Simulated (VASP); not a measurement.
Runs of VASP 6.6.1 on CoSi2. The structure is that of space group Fm-3m (No. 225), or close to it. The cells are those of the table. 

```tsv
cell	gap on the mesh (eV)	pressure (GPa)
a = 3.733, b = 3.804, c = 5.380 Å, 6 atoms	none	(a)
a = 3.733, b = 3.733, c = 5.408 Å, 6 atoms	none	3.9
a = 3.847, b = 3.847, c = 5.269 Å, 6 atoms	none	-2.3
a = 3.676, b = 3.676, c = 5.456 Å, 6 atoms	none	(b)
a = 3.733, b = 3.733, c = 5.464 Å, 6 atoms	none	1.9
```

Alike in all rows: task single point; level PBE; potentials or basis VASP PAW PBE potentials, release 64 (Co, Si); no spin polarisation; k mesh 10 × 10 × 8; cutoff (eV) 520; smearing gaussian 0.1 eV.

**Question.** Fill in the values left out.

**Answer.** (a) 1.3; (b) 8.5.

Caveats: the run has no spin polarisation; the cell stands under pressure (at least some runs).

A gap of «none» marks levels without a gap at the run's occupations.

Cost: 5 timed runs behind this (PBE single point; inputs of 6 atoms) took 82 s to 7.4 min of wall time each (median 95 s), on one MPI rank of Intel Xeon 6975P-C (Granite Rapids) or Intel Xeon 8259CL. Launch command: `mpirun -np 1 vasp_std > vasp.out`. The hosts were shared with other jobs.
